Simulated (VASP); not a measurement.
# CaB2: relaxation of cell and atoms with revPBE+D3(BJ)

Crystal: CaB2.

```xyz
3
Lattice="3.2264 0.0000 0.0000 -1.6132 2.7942 0.0000 0.0000 0.0000 4.0674" Properties=species:S:1:pos:R:3 pbc="T T T"
Ca    0.0000    0.0000    0.0000
B     0.0000    1.8628    2.0337
B     1.6132    0.9314    2.0337
```

```
Program                : VASP 6.6.1
Task                   : relaxation of cell and atoms
Functional             : revPBE
Dispersion             : D3(BJ)
Potentials or basis    : VASP PAW PBE potentials, release 64 (Ca_sv, B)
Cutoff                 : 500 eV
k mesh                 : 11 × 11 × 7
Occupations            : fermi-dirac, width 0.05 eV
Spin                   : no spin polarisation
Dipole correction      : no
Further INCAR settings : ALGO = Normal; EDIFF = 1e-07; IBRION = 2; EDIFFG = -0.03; NSW = 80; ISIF = 3
```

```json
{
  "Relaxed volume": "11.72 Å³/atom",
  "Relaxed cell": "a = 3.177 Å, b = 3.177 Å, c = 4.020 Å, α = 90.00°, β = 90.00°, γ = 120.00°",
  "Space group after relaxing (to 0.1 Å)": "P6/mmm (No. 191)",
  "Energy gained by relaxing": "8.3 meV/atom",
  "Ionic steps": "3",
  "Pressure after relaxing": "0.0 GPa",
  "Band gap on the k mesh": "zero (bands 8 and 9 overlap by 1.60 eV)",
  "Dispersion energy per atom": "-0.563 eV"
}
```

Stress tensor (GPa, compression positive):
```
-0.01  0.00  0.00
 0.00 -0.01  0.00
 0.00  0.00  0.07
```

The path:
| step | energy change (eV) | largest force (eV/Å) | pressure (GPa) | volume (Å³) |
| --- | --- | --- | --- | --- |
| 1 | 0.0000 | 0.0000 | -5.03 | 36.67 |
| 2 | -0.0222 | 0.0000 | 1.84 | 34.67 |
| 3 | -0.0250 | 0.0000 | 0.02 | 35.15 |

Final structure:
```cif
data_structure
_symmetry_space_group_name_H-M 'P 1'
_symmetry_Int_Tables_number 1
_cell_length_a 3.1774
_cell_length_b 3.1774
_cell_length_c 4.0204
_cell_angle_alpha 90.000
_cell_angle_beta 90.000
_cell_angle_gamma 120.000
_cell_volume 35.15
loop_
_atom_site_label
_atom_site_type_symbol
_atom_site_fract_x
_atom_site_fract_y
_atom_site_fract_z
_atom_site_occupancy
Ca1 Ca 0.00000 0.00000 0.00000 1
B1 B 0.33333 0.66667 0.50000 1
B2 B 0.66667 0.33333 0.50000 1
```

Levels at points of the mesh, in eV from the Fermi level:
```csv
k point,band 6,band 7,band 8,band 9,band 10,band 11
"(0.00, 0.00, 0.00)",-1.81,0.41,0.41,0.47,5.59,5.59
```

Wall time 58 s on 1 thread of Intel(R) Xeon(R) Processor (Emerald Rapids) (shared host), peak memory 0.18 GiB.

Caveat: the PAW data sets were made with another functional, which shifts forces and pressure a little.
